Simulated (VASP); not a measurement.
Here is a VASP 6.6.1 calculation.

File POSCAR:

```
ZnGeP2
1.0
   -2.7233405848      2.7233405848      5.3655858440
    2.7233405848     -2.7233405848      5.3655858440
    2.7233405848      2.7233405848     -5.3655858440
Zn Ge P
2 2 4
Direct
    0.7500000000      0.2500000000      0.5000000000
    0.0000000000      0.0000000000      0.0000000000
    0.2500000000      0.7500000000      0.5000000000
    0.5000000000      0.5000000000      0.0000000000
    0.1292100357      0.6250000000      0.0042100357
    0.8750000000      0.8707899643      0.4957899643
    0.3750000000      0.3792100357      0.5042100357
    0.6207899643      0.1250000000      0.9957899643
```

File INCAR.step1:

```
SYSTEM = ZnGeP2
ALGO = Normal
EDIFF = 1E-5
ENCUT = 550
GGA = PE
GGA_COMPAT = .FALSE.
ISMEAR = 0
LASPH = .TRUE.
LCHARG = .FALSE.
LREAL = .FALSE.
LWAVE = .TRUE.
NBANDS = 46
NELM = 120
PREC = Accurate
SIGMA = 0.01
```

The input INCAR.step2:

```
SYSTEM = ZnGeP2
ALGO = Normal
EDIFF = 1E-6
ENCUT = 550
GGA_COMPAT = .FALSE.
ISIF = 2
ISMEAR = 0
ISTART = 1
LASPH = .TRUE.
LCHARG = .FALSE.
LMIXTAU = .TRUE.
LREAL = .FALSE.
LWAVE = .FALSE.
METAGGA = R2SCAN
NBANDS = 46
NELM = 120
PREC = Accurate
SIGMA = 0.01
```

The input KPOINTS:

```
k-points
0
G
  6 6 6
  0 0 0
```

Potentials or basis: VASP PAW PBE potentials, release 64 (Zn, Ge_d, P).

The run is started by

```bash
$ cat potpaw_PBE.64/Zn/POTCAR potpaw_PBE.64/Ge_d/POTCAR potpaw_PBE.64/P/POTCAR > POTCAR
$ cp INCAR.step1 INCAR
$ mpirun -np 1 vasp_std > vasp.out
$ cp INCAR.step2 INCAR
$ mpirun -np 1 vasp_std > vasp.out
```

Question: Estimate the largest force.

Answer: 0.012 eV/Å.

Question: Estimate the band gap on the k mesh.

Answer: 1.50 eV (least direct gap 1.63 eV).

Question: What does it give for the pressure?

Answer: -0.1 GPa.

Forces in eV/Å, atoms in the order of the input:
```
Zn   0.000  0.000  0.000
Zn   0.000  0.000  0.000
Ge   0.000  0.000  0.000
Ge   0.000  0.000  0.000
P    0.000  0.012  0.000
P   -0.012  0.000  0.000
P    0.012  0.000  0.000
P    0.000 -0.012  0.000
```

Caveat: the PAW data sets were made with another functional, which shifts forces and pressure a little. A k mesh can miss the band edges.

Cost: the r2SCAN single point behind this (8 atoms in its input) took 38 min of wall time on one MPI rank of virtual AMD Turin. The host was shared with other jobs, which can slow a run.
